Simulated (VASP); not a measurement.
Here is a VASP 6.6.1 calculation.

INCAR

```
PREC     = Accurate       # precision mode
ENCUT    = 500            # plane-wave cutoff, eV
EDIFF    = 1E-6           # SCF threshold, eV
ISMEAR   = 0              # smearing method
SIGMA    = 0.1            # smearing width, eV
LREAL    = F              # projectors in reciprocal space
LASPH    = T              # aspherical terms in the spheres
NELM     = 120            # most SCF steps
ALGO     = Normal         # electronic algorithm
ISIF     = 2              # what is computed and relaxed
LWAVE    = F              # write WAVECAR
LCHARG   = T              # write CHGCAR
GGA      = PE             # functional
LELF     = T              # ELF
LVHAR    = T            
NBANDS   = 14             # bands
GGA_COMPAT= F
```

Contents of KPOINTS:

```
Automatic mesh
0
Gamma
  6 6 6
```

Contents of POSCAR:

```
AlP2
1.0
   -1.6602321061      1.6602321061      5.1371677087
    1.6602321061     -1.6602321061      5.1371677087
    1.6602321061      1.6602321061     -5.1371677087
Al P
1 2
Direct
    0.0000000000      0.0000000000      0.0000000000
    0.6078155843      0.6078155843      0.0000000000
    0.3921844157      0.3921844157      0.0000000000
```

Potentials or basis: VASP PAW PBE potentials, release 64 (Al, P).

Launch:

```bash
$ cat potpaw_PBE.64/Al/POTCAR potpaw_PBE.64/P/POTCAR > POTCAR
$ mpirun -np 1 vasp_std > vasp.out
```

Task: What does it give for the largest force?

Result: 0.088 eV/Å.

Task: What does it give for the band gap on the k mesh?

Result: Zero (an odd number of electrons rules out a gap without spin polarisation).

Task: What does it give for the pressure?

Result: -0.2 GPa.

Stress tensor (GPa, compression positive):
```
-0.10  0.00  0.00
 0.00 -0.10  0.00
 0.00  0.00 -0.28
```

Caveat: an odd number of electrons without spin polarisation forces a metal; a magnetic or distorted state may lie lower.

Cost: the PBE single point behind this (3 atoms in its input) took 53 s (wall time) on one MPI rank of Intel Xeon (Emerald Rapids). The host was shared with other jobs, which can slow a run.
